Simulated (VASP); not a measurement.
A run of VASP 6.6.1 is set up as follows.

Contents of POSCAR:

```
PtSO
1.0
    3.3428906256      0.0000000000      0.0000000000
   -1.6714453128      2.8950282039      0.0000000000
    0.0000000000      0.0000000000     29.1078253048
Pt O S
1 1 1
Direct
    0.0000000000      0.0000000000      0.3119030281
    0.3333333333      0.6666666667      0.3450423226
    0.6666666667      0.3333333333      0.2706402630
```

Contents of INCAR.step1:

```
SYSTEM = PtSO
PREC = Accurate
ENCUT = 520
ISMEAR = 0
SIGMA = 0.01
LREAL = .False.
LASPH = .True.
NELM = 100
LDIPOL = .True.
IDIPOL = 3
DIPOL = 0.5 0.5 0.309
NBANDS = 18
GGA = PE
ALGO = Normal
EDIFF = 1E-4
LWAVE = .True.
LCHARG = .False.
```

The input INCAR.step2:

```
SYSTEM = PtSO
PREC = Accurate
ENCUT = 520
EDIFF = 1E-6
ISMEAR = 0
SIGMA = 0.01
LREAL = .False.
LASPH = .True.
NELM = 100
ALGO = Normal
ISIF = 2
LWAVE = .False.
LCHARG = .False.
LDIPOL = .True.
IDIPOL = 3
DIPOL = 0.5 0.5 0.309
METAGGA = R2SCAN
LMIXTAU = .True.
NBANDS = 18
ISTART = 1
```

The input KPOINTS:

```
regular mesh
0
Gamma
  12 12 1
  0 0 0
```

Potentials or basis: VASP PAW PBE potentials, release 64 (Pt, O, S).

Run with:

```bash
$ cat potpaw_PBE.64/Pt/POTCAR potpaw_PBE.64/O/POTCAR potpaw_PBE.64/S/POTCAR > POTCAR
$ cp INCAR.step1 INCAR
$ mpirun -np 1 vasp_std > vasp.out
$ cp INCAR.step2 INCAR
$ mpirun -np 1 vasp_std > vasp.out
```

Q: Estimate the largest force.

A: 0.063 eV/Å.

Q: What does it give for the band gap on the k mesh?

A: 1.50 eV (least direct gap 1.88 eV).

Forces on the atoms (eV/Å):
```
Pt   0.000  0.000 -0.052
O    0.000  0.000  0.063
S    0.000  0.000 -0.011
```

Caveat: the PAW data sets were made with another functional, which shifts forces and pressure a little; spin-orbit coupling is left out, which moves the levels of the heavy elements.

Cost: the r2SCAN single point behind this (3 atoms in its input) took 11 min of wall time on one MPI rank of AMD EPYC 7R13. The host was shared, so the time is rough.
